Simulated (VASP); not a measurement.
Input of a VASP 6.6.1 run:

File INCAR:

```
ALGO     = Normal         # electronic algorithm
DIPOL    = 0.5 0.5 0.299
EDIFF    = 1E-6           # SCF threshold, eV
ENCUT    = 520            # plane-wave cutoff, eV
GGA      = PE             # functional
IDIPOL   = 3            
ISIF     = 2              # what is computed and relaxed
ISMEAR   = -1             # smearing method
LASPH    = T              # aspherical terms in the spheres
LCHARG   = F              # write CHGCAR
LDIPOL   = T            
LREAL    = F              # projectors in reciprocal space
LWAVE    = F              # write WAVECAR
NBANDS   = 18             # bands
NELM     = 100            # most SCF steps
PREC     = Accurate       # precision mode
SIGMA    = 0.02           # smearing width, eV
```

File KPOINTS:

```
k-points
0
Gamma
  12 12 1
```

The input POSCAR:

```
PtSe2
1.0
    3.7768429078      0.0000000000      0.0000000000
   -1.8884214539      3.2067077492      0.0000000000
    0.0000000000      0.0000000000     30.0620632936
Pt Se
1 2
Direct
    0.0000000000      0.0000000000      0.2993806484
    0.3353125848      0.6706251695      0.3425868079
    0.6646874152      0.3293748305      0.2561744888
```

Potentials or basis: VASP PAW PBE potentials, release 64 (Pt, Se).

Run with:

```sh
$ cat potpaw_PBE.64/Pt/POTCAR potpaw_PBE.64/Se/POTCAR > POTCAR
$ mpirun -np 1 vasp_std > vasp.out
```

Task: What does it give for the band gap on the k mesh?

Result: 1.34 eV (least direct gap 1.54 eV).

Task: Predict the largest force.

Result: 0.159 eV/Å.

Forces in eV/Å, atoms in the order of the input:
```
Pt   0.000  0.000  0.000
Se   0.000  0.008  0.158
Se   0.000 -0.008 -0.158
```

Caveat: the cell differs from its parent crystal (uniaxial x strain +2.0%); spin-orbit coupling is left out, which moves the levels of the heavy elements.

The PBE single point behind this (3 atoms in its input) took 17 min of wall time on one MPI rank of Intel Xeon 8259CL. The host was shared with other jobs, which can slow a run.
